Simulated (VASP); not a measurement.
# Zn3GeO (P4/mmm) in VASP: relaxation of cell and atoms with PBE

Aim: the relaxation of cell and atoms of Zn3GeO with PBE.

Program: VASP 6.6.1. These are calculated values, not measurements. Logs are shortened: lines on timing, memory, paths and dates and some standing lists are left out, and cuts for length are marked.

### 1 The cell of the first run

It takes space group P4/mmm (No. 123, tetragonal). Conventional cell: a = 3.500 Å, b = 3.500 Å, c = 5.863 Å, α = 90.00°, β = 90.00°, γ = 90.00°. Within 2.5 Å of Zn (site symmetry 4mm) lie 1 Ge at 1.91 Å and 1 Zn at 2.05 Å. Within 3.5 Å of Zn (site symmetry 4/mmm) lie 12 Zn at 2.68 to 3.50 Å and 2 O at 2.93 Å. Within 2.5 Å of Ge (site symmetry 4/mmm) lie 2 Zn at 1.91 Å and 4 O at 2.47 Å. Within 3.3 Å of O (site symmetry 4/mmm) lie 4 Ge at 2.47 Å and 10 Zn at 2.93 to 3.12 Å.

The cell was generated, and may not be a known phase.

### 2 Relaxation of cell and atoms, PBE

The input, INCAR:

```
SYSTEM = Zn3GeO
PREC = Accurate
ENCUT = 1340
EDIFF = 1E-7
ISMEAR = 0
SIGMA = 0.1
LREAL = .False.
LASPH = .True.
NELM = 120
ALGO = Normal
ISIF = 3
LWAVE = .False.
LCHARG = .False.
GGA = PE
IBRION = 2
NSW = 90
EDIFFG = -0.04
GGA_COMPAT = .False.
NELMIN = 4
```

The input, KPOINTS:

```
Automatic mesh
0
Gamma
  6 6 4
  0 0 0
```

The input, POSCAR:

```
Zn3GeO
1.0
    3.4999638000      0.0000000000      0.0000000000
    0.0000000000      3.4999638000      0.0000000000
    0.0000000000      0.0000000000      5.8626182900
Zn Ge O
3 1 1
Direct
    0.0000000000      0.0000000000      0.8254458400
    0.0000000000      0.0000000000      0.1745541600
    0.5000000000      0.5000000000      0.0000000000
    0.0000000000      0.0000000000      0.5000000000
    0.5000000000      0.5000000000      0.5000000000
```

Potentials or basis: VASP PAW PBE potentials, release 64 (Zn, Ge_d, O_h).

Launch:

```
> cat potpaw_PBE.64/Zn/POTCAR potpaw_PBE.64/Ge_d/POTCAR potpaw_PBE.64/O_h/POTCAR > POTCAR
> mpirun -np 1 vasp_std > vasp.out
```

OUTCAR:

```text
SYSTEM = Zn3GeO
   PREC = Accurate
   ENCUT = 1340
   EDIFF = 1E-7
   ISMEAR = 0
   LREAL = .False.
   LASPH = .True.
   NELM = 120
   ISIF = 3
   GGA = PE
   IBRION = 2
   NSW = 90
   EDIFFG = -0.04
   NELMIN = 4

 ion  position               nearest neighbor table
   1  0.000  0.000  0.825-   4 1.91   2 2.05   3 2.68   3 2.68   3 2.68   3 2.68
   2  0.000  0.000  0.175-   4 1.91   1 2.05   3 2.68   3 2.68   3 2.68   3 2.68
   3  0.500  0.500  0.000-   1 2.68   2 2.68   1 2.68   2 2.68   1 2.68   2 2.68   1 2.68   2 2.68

   4  0.000  0.000  0.500-   1 1.91   2 1.91
   5  0.500  0.500  0.500-

  LATTYP: Found a simple tetragonal cell.
 ALAT       =     3.4999638000
 C/A-ratio  =     1.6750511220

  Lattice vectors:

 A1 = (   3.4999638000,   0.0000000000,   0.0000000000)
 A2 = (   0.0000000000,   3.4999638000,   0.0000000000)
 A3 = (   0.0000000000,   0.0000000000,   5.8626182900)

Analysis of symmetry for initial positions (statically):
=====================================================================
 Subroutine PRICEL returns:
 Original cell was already a primitive cell.

 Routine SETGRP: Setting up the symmetry group for a
 simple tetragonal supercell.

 Subroutine GETGRP returns: Found 16 space group operations
 (whereof 16 operations were pure point group operations)
 out of a pool of 16 trial point group operations.

The static configuration has the point symmetry D_4h.

Analysis of symmetry for dynamics (positions and initial velocities):
=====================================================================
 Subroutine PRICEL returns:
 Original cell was already a primitive cell.

 Routine SETGRP: Setting up the symmetry group for a
 simple tetragonal supercell.

 Subroutine GETGRP returns: Found 16 space group operations
 (whereof 16 operations were pure point group operations)
 out of a pool of 16 trial point group operations.

The dynamic configuration has the point symmetry D_4h.

 Subroutine INISYM returns: Found 16 space group operations
 (whereof 16 operations are pure point group operations),
 and found     1 'primitive' translations

----------------------------------------------------------------------------------------

                                     Primitive cell

  volume of cell :      71.8156

  direct lattice vectors                    reciprocal lattice vectors
     3.499963800  0.000000000  0.000000000     0.285717241  0.000000000  0.000000000
     0.000000000  3.499963800  0.000000000     0.000000000  0.285717241  0.000000000
     0.000000000  0.000000000  5.862618290     0.000000000  0.000000000  0.170572251

  length of vectors
     3.499963800  3.499963800  5.862618290     0.285717241  0.285717241  0.170572251

  position of ions in fractional coordinates (direct lattice)
     0.000000000  0.000000000  0.825445840
     0.000000000  0.000000000  0.174554160
     0.500000000  0.500000000  0.000000000
     0.000000000  0.000000000  0.500000000
     0.500000000  0.500000000  0.500000000

  ion indices of the primitive-cell ions
   primitive index   ion index
                 1           1
                 2           2
                 3           3
                 4           4
                 5           5

----------------------------------------------------------------------------------------

 KPOINTS: Automatic mesh

Automatic generation of k-mesh.
 Grid dimensions read from file:
 generate k-points for:    6    6    4

 Generating k-lattice:

  Cartesian coordinates                     Fractional coordinates (reciprocal lattice)
     0.047619540  0.000000000  0.000000000     0.166666667  0.000000000  0.000000000
     0.000000000  0.047619540  0.000000000     0.000000000  0.166666667  0.000000000
     0.000000000  0.000000000  0.042643063     0.000000000  0.000000000  0.250000000

  Length of vectors
     0.047619540  0.047619540  0.042643063

  Shift w.r.t. Gamma in fractional coordinates (k-lattice)
     0.000000000  0.000000000  0.000000000

 Subroutine IBZKPT returns following result:
 ===========================================

 Found     30 irreducible k-points:

 Following reciprocal coordinates:
            Coordinates               Weight
  0.000000  0.000000  0.000000      1.000000
  0.166667  0.000000  0.000000      4.000000
  0.333333  0.000000  0.000000      4.000000
  0.500000  0.000000  0.000000      2.000000
  0.166667  0.166667  0.000000      4.000000
  0.333333  0.166667  0.000000      8.000000
[... 16 lines left out ...]
  0.333333  0.000000  0.500000      4.000000
  0.500000  0.000000  0.500000      2.000000
 [... further k-points ...]
   k-points           NKPTS =     30   k-points in BZ     NKDIM =     30   number of bands    NBANDS=     33
   number of dos      NEDOS =    301   number of ions     NIONS =      5
   total plane-waves  NPLWV = 123480
   dimension x,y,z NGX =    42 NGY =   42 NGZ =   70
   dimension x,y,z NGXF=    84 NGYF=   84 NGZF=  140
   ions per type =               3   1   1
   NGX,Y,Z   is equivalent  to a cutoff of  19.95, 19.95, 19.85 a.u.
   NGXF,Y,Z  is equivalent  to a cutoff of  39.90, 39.90, 39.70 a.u.
 SYSTEM =  Zn3GeO
   PREC   = accura    normal or accurate (medium, high low for compatibility)
   ISTART =      0    job   : 0-new  1-cont  2-samecut
   ICHARG =      2    charge: 1-file 2-atom 10-const
   ISPIN  =      1    spin polarized calculation?
   LNONCOLLINEAR =      F non collinear calculations
   LSORBIT =      F    spin-orbit coupling
   LASPH  =      T    aspherical Exc in radial PAW
   ENCUT  = 1340.0 eV  98.49 Ry    9.92 a.u.  10.45 10.45 17.50*2*pi/ulx,y,z
   NELM   =    120;   NELMIN=  4; NELMDL= -5     # of ELM steps
   EDIFF  = 0.1E-06   stopping-criterion for ELM
   LREAL  =      F    real-space projection
   EDIFFG = -.4E-01   stopping-criterion for IOM
   NSW    =     90    number of steps for IOM
   IBRION =      2    ionic relax: 0-MD 1-quasi-New 2-CG
   NFREE  =      1    steps in history (QN), initial steepest desc. (CG)
   ISIF   =      3    stress and relaxation
   ISYM   =      2    0-nonsym 1-usesym 2-fastsym
   POTIM  = 0.5000    time-step for ionic-motion
   TEBEG  =    0.0;   TEEND  =   0.0 temperature during run
   PSTRESS=    0.0 pullay stress
   NELECT =      56.0000    total number of electrons
   NUPDOWN=      -1.0000    fix difference up-down
   EMIN   =  10.00;   EMAX   =-10.00  energy-range for DOS
   EFERMI =   0.00;   METHOD = LEGACY
   ISMEAR =     0;   SIGMA  =   0.10  broadening in eV -4-tet -1-fermi 0-gaus
   EFERMI_NEDOS =   21; number of points for ismear=-14 and -15
   IALGO  =     38    algorithm
   IMIX   =      4    mixing-type and parameters
     AMIX     =   0.40;   BMIX     =  1.00
     AMIX_MAG =   1.60;   BMIX_MAG =  1.00
  volume/ion in A,a.u.               =      14.36        96.93
  Fermi-wavevector in a.u.,A,eV,Ry     =   1.506831  2.847498 30.892575  2.270540
  Thomas-Fermi vector in A             =   2.617497
   LORBIT       =      0    0 simple, 1 ext, 2 COOP (PROOUT), +10 PAW based schemes
   GGA     = PE    functional components
   LHFCALC =     F    Hartree Fock is set to
   AEXX    =    0.0000 exact exchange contribution
   IVDW    =     0    specifies the selected vdW correction
   LEPSILON=     F    determine dielectric tensor
   LRPA    =     F    only Hartree local field effects (RPA)
 conjugate gradient relaxation of ions
 non-spin polarized calculation
 Gauss-broadening in eV      SIGMA  =   0.10
  energy-cutoff  :     1340.00
  volume of cell :       71.82
 maximum number of plane-waves:      8036
 NGX is ok and might be reduce to    42

--------------------------------------- Ionic step        1  -------------------------------------------

 number of electron      55.9999995 magnetization

 Free energy of the ion-electron system (eV)
  ---------------------------------------------------
  ext. energy  EPLUGINS =         0.00000000
  ---------------------------------------------------
  free energy    TOTEN  =        -8.41491144 eV

  energy without entropy =       -8.40732191  energy(sigma->0) =       -8.41111668

------------------------ aborting loop because EDIFF is reached ----------------------------------------

  FORCE on cell =-STRESS in cart. coord.  units (eV):
  Direction    XX          YY          ZZ          XY          YZ          ZX
  --------------------------------------------------------------------------------------
  -------------------------------------------------------------------------------------
  Total       -1.5412052     -1.5412052     48.0929219      0.0000000     -0.0000000      0.0000000
  in kB      -34.3836770    -34.3836770   1072.9340359      0.0000000     -0.0000000      0.0000000
  external PRESSURE =     334.7222273 kB  Pullay stress =       0.0000000 kB
[... 98 lines left out ...]
  FREE ENERGIE OF THE ION-ELECTRON SYSTEM (eV)
  ---------------------------------------------------
  free  energy   TOTEN  =       -12.0027969127 eV

  energy  without entropy=      -11.9915319358  energy(sigma->0) =      -11.99716442

 E-fermi :   1.9315     XC(G=0):  -9.9246

 val. band max:        1.8886571628   @ k =   0.5000   0.0000   0.2500
 cond. band min:       1.9354010916   @ k =   0.1667   0.1667   0.5000
 fundamental gap:      0.0467439288
 Fermi energy:         1.9315347893

 k-point     1 :       0.0000    0.0000    0.0000
  band No.  band energies     occupation
      1     -22.5928      2.00000
      2     -22.5600      2.00000
      3     -22.5335      2.00000
      4     -22.5293      2.00000
      5     -22.5293      2.00000
      6     -14.7285      2.00000
[... 853 lines left out ...]
     32       6.4670      0.00000
     33       8.2353      0.00000

 [... further k-points ...]

[... ionic steps 4 to 13 ...]

--------------------------------------- Ionic step       14  -------------------------------------------

 number of electron      56.0000000 magnetization

------------------------ aborting loop because EDIFF is reached ----------------------------------------
[... 73 lines left out ...]
--------------------------------------- Ionic step       16  -------------------------------------------

 number of electron      56.0000005 magnetization

 Free energy of the ion-electron system (eV)
  ---------------------------------------------------
  ext. energy  EPLUGINS =         0.00000000
  ---------------------------------------------------
  free energy    TOTEN  =       -13.63539234 eV

  energy without entropy =      -13.62789474  energy(sigma->0) =      -13.63164354

 E-fermi :   3.4213     XC(G=0): -11.0481

 val. band max:        3.4197307679   @ k =   0.3333   0.0000   0.2500
 cond. band min:       3.4789689831   @ k =   0.3333   0.0000   0.0000
 fundamental gap:      0.0592382151
 Fermi energy:         3.4212605945

 k-point     1 :       0.0000    0.0000    0.0000
  band No.  band energies     occupation
      1     -21.3082      2.00000
      2     -21.2242      2.00000
      3     -21.2072      2.00000
      4     -21.1346      2.00000
      5     -21.1346      2.00000
      6     -15.6619      2.00000
[... 853 lines left out ...]
     32       8.4095      0.00000
     33       9.3764      0.00000

 [... further k-points ...]

------------------------ aborting loop because EDIFF is reached ----------------------------------------

  FORCE on cell =-STRESS in cart. coord.  units (eV):
  Direction    XX          YY          ZZ          XY          YZ          ZX
  --------------------------------------------------------------------------------------
  -------------------------------------------------------------------------------------
  Total        0.1367753      0.1367753      0.0735754      0.0000000      0.0000000      0.0000000
  in kB        2.8606782      2.8606782      1.5388413      0.0000000      0.0000000      0.0000000
  external PRESSURE =       2.4200659 kB  Pullay stress =       0.0000000 kB
[... 20 lines left out ...]
  FREE ENERGIE OF THE ION-ELECTRON SYSTEM (eV)
  ---------------------------------------------------
  free  energy   TOTEN  =       -13.6353923412 eV

  energy  without entropy=      -13.6278947421  energy(sigma->0) =      -13.63164354

 reached required accuracy - stopping structural energy minimisation
```

It took 40 min on 1 thread of Intel Xeon 6975P-C (Granite Rapids), shared host; peak memory 0.59 GiB.

Results:

* Free energy: -13.6354 eV
* Relaxed volume: 15.32 Å³/atom
* Relaxed cell: a = 3.061 Å, b = 3.061 Å, c = 8.177 Å, α = 90.00°, β = 90.00°, γ = 90.00°
* Space group after relaxing (to 0.1 Å): P4/mmm (No. 123)
* Energy gained by relaxing: 1044.1 meV/atom
* Ionic steps: 16
* Pressure after relaxing: 0.2 GPa
* Largest force after relaxing: 0.036 eV/Å
* Band gap on the k mesh: zero (bands 28 and 29 overlap by 2.56 eV)

Forces on the atoms (eV/Å):
```
Zn   0.000  0.000  0.036
Zn   0.000  0.000 -0.036
Zn   0.000  0.000  0.000
Ge   0.000  0.000  0.000
O    0.000  0.000  0.000
```

Stress tensor (GPa, compression positive):
```
0.29 0.00 0.00
0.00 0.29 0.00
0.00 0.00 0.15
```

The path:
```tsv
step	energy change (eV)	largest force (eV/Å)	pressure (GPa)	volume (Å³)
1	0.0000	5.1446	33.47	71.82
2	-3.5601	2.4083	-5.86	102.04
3	-3.5879	2.4905	-5.76	101.10
4	-3.6134	2.5687	-5.70	100.23
5	-3.7773	3.8780	-1.35	86.24
6	-3.6970	3.3868	-4.61	94.49
7	-3.7592	3.8076	-3.10	89.94
8	-4.7383	0.6028	-6.10	87.96
9	-4.8357	0.4439	-6.70	87.34
10	-4.9729	0.2317	-6.65	85.97
11	-5.0357	0.0430	-3.93	82.75
12	-5.0504	0.1287	-5.73	84.58
13	-5.2003	0.1210	0.90	76.25
14	-5.2021	0.1239	0.18	76.96
15	-5.2184	0.0224	0.17	76.72
16	-5.2205	0.0356	0.24	76.60
```

Final structure:
```
CELL_PARAMETERS angstrom
3.06069 0.00000 0.00000
0.00000 3.06069 0.00000
0.00000 0.00000 8.17729
ATOMIC_POSITIONS crystal
Zn 0.00000 0.00000 0.80917
Zn 0.00000 0.00000 0.19083
Zn 0.50000 0.50000 0.00000
Ge 0.00000 0.00000 0.50000
O 0.50000 0.50000 0.50000
```

Levels at points of the mesh, in eV from the Fermi level:
| k point | band 26 | band 27 | band 28 | band 29 | band 30 | band 31 |
| --- | --- | --- | --- | --- | --- | --- |
| (0.00, 0.00, 0.00) | -4.07 | -3.08 | 0.84 | 1.53 | 6.18 | 6.18 |
| (0.50, 0.00, 0.00) | -3.02 | -2.94 | -0.62 | 0.13 | 1.54 | 2.66 |
| (0.50, 0.50, 0.00) | -0.88 | -0.88 | -0.47 | 0.48 | 0.74 | 2.26 |
| (0.00, 0.00, 0.50) | -4.07 | -3.73 | -0.18 | 4.62 | 5.98 | 6.21 |
| (0.50, 0.00, 0.50) | -2.70 | -1.58 | -1.49 | -1.31 | 1.79 | 2.29 |
| (0.50, 0.50, 0.50) | -1.00 | -1.00 | -0.73 | 0.77 | 1.64 | 2.62 |

Caveat: a cell axis changed by over 15 % at a fixed basis, so the end point is rough.

The gap in the log of VASP goes by the Fermi energy; the results here count the filled bands.